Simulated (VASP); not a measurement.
Here is a VASP 6.6.1 calculation.

INCAR

```
PREC = Accurate ; ENCUT = 600
EDIFF = 1E-7 ; ISMEAR = -1
SIGMA = 0.15 ; LREAL = False
LASPH = True ; NELM = 120
ALGO = Normal ; ISIF = 3
LWAVE = False ; LCHARG = False
GGA = PE ; IBRION = 2
NSW = 80 ; EDIFFG = -0.001
PSTRESS = -30.0 ; GGA_COMPAT = False
NELMIN = 4
```

File KPOINTS:

```
regular mesh
0
Gamma
  16 16 16
```

POSCAR

```
HfN
1.0
    0.0000000000      2.2743602401      2.2743602401
    2.2743602401      0.0000000000      2.2743602401
    2.2743602401      2.2743602401      0.0000000000
Hf N
1 1
Direct
    0.0000000000      0.0000000000      0.0000000000
    0.5000000000      0.5000000000      0.5000000000
```

Potentials or basis: VASP PAW PBE potentials, release 64 (Hf_pv, N).

Run with:

```sh
$ cat potpaw_PBE.64/Hf_pv/POTCAR potpaw_PBE.64/N/POTCAR > POTCAR
$ mpirun -np 1 vasp_std > vasp.out
```

(1) Estimate the relaxed volume.

(2) What does it give for the space group after relaxing (to 0.1 Å)?

(3) Predict the band gap on the k mesh.

(4) Estimate the relaxed cell.

Answers

(1) 11.79 Å³/atom.

(2) Fm-3m (No. 225).

(3) zero (an odd number of electrons rules out a gap without spin polarisation).

(4) a = 3.219 Å, b = 3.219 Å, c = 3.219 Å, α = 60.00°, β = 60.00°, γ = 60.00°.

Caveat: the cell is relaxed towards a set pressure, so the run minimises the enthalpy, not the energy; spin-orbit coupling is left out, which moves the levels of the heavy elements; an odd number of electrons without spin polarisation forces a metal; a magnetic or distorted state may lie lower.

Timing: the PBE cell relaxation behind this (2 atoms in its input) took 99 s of wall time on one MPI rank of Intel Xeon (Emerald Rapids). The host was shared with other jobs, which can slow a run.
